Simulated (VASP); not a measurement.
Wanted: the native input for a VASP 6.6.1 run.

```
Task                   : single point
Functional             : PBE
Potentials or basis    : VASP PAW PBE potentials, release 64 (Ti_sv, Al)
Cutoff                 : 520 eV
k mesh                 : 14 × 14 × 10
Occupations            : gaussian, width 0.1 eV
Spin                   : no spin polarisation
Dipole correction      : no
Further INCAR settings : ALGO = Normal; EDIFF = 1e-06; NBANDS = 14
```

The structure of TiAl lies in POSCAR:

```
TiAl
1.0
    2.8218941328      0.0000000000      0.0000000000
    0.0000000000      2.8218941328      0.0000000000
    0.0000000000      0.0000000000      4.0772956535
Ti Al
1 1
Direct
    0.5000000000      0.5000000000      0.5000000000
    0.0000000000      0.0000000000      0.0000000000
```

These files were run (other wordings do the same):

INCAR

```
PREC = Accurate
ENCUT = 520
EDIFF = 1E-6
ISMEAR = 0
SIGMA = 0.1
LREAL = False
LASPH = True
NELM = 100
ALGO = Normal
ISIF = 2
LWAVE = False
LCHARG = False
GGA = PE
NBANDS = 14
```

KPOINTS

```
Automatic mesh
0
Gamma
  14 14 10
```

Potentials or basis: VASP PAW PBE potentials, release 64 (Ti_sv, Al).

The run is started by

```console
$ cat potpaw_PBE.64/Ti_sv/POTCAR potpaw_PBE.64/Al/POTCAR > POTCAR
$ mpirun -np 1 vasp_std > vasp.out
```

Results of the run:

- Pressure: 0.0 GPa
- Band gap on the k mesh: zero (an odd number of electrons rules out a gap without spin polarisation)

It took 50 s on 1 thread of Intel(R) Xeon(R) Platinum 8259CL CPU @ 2.50GHz (Skylake/Cascade Lake), on a shared host, peak memory 0.22 GiB.
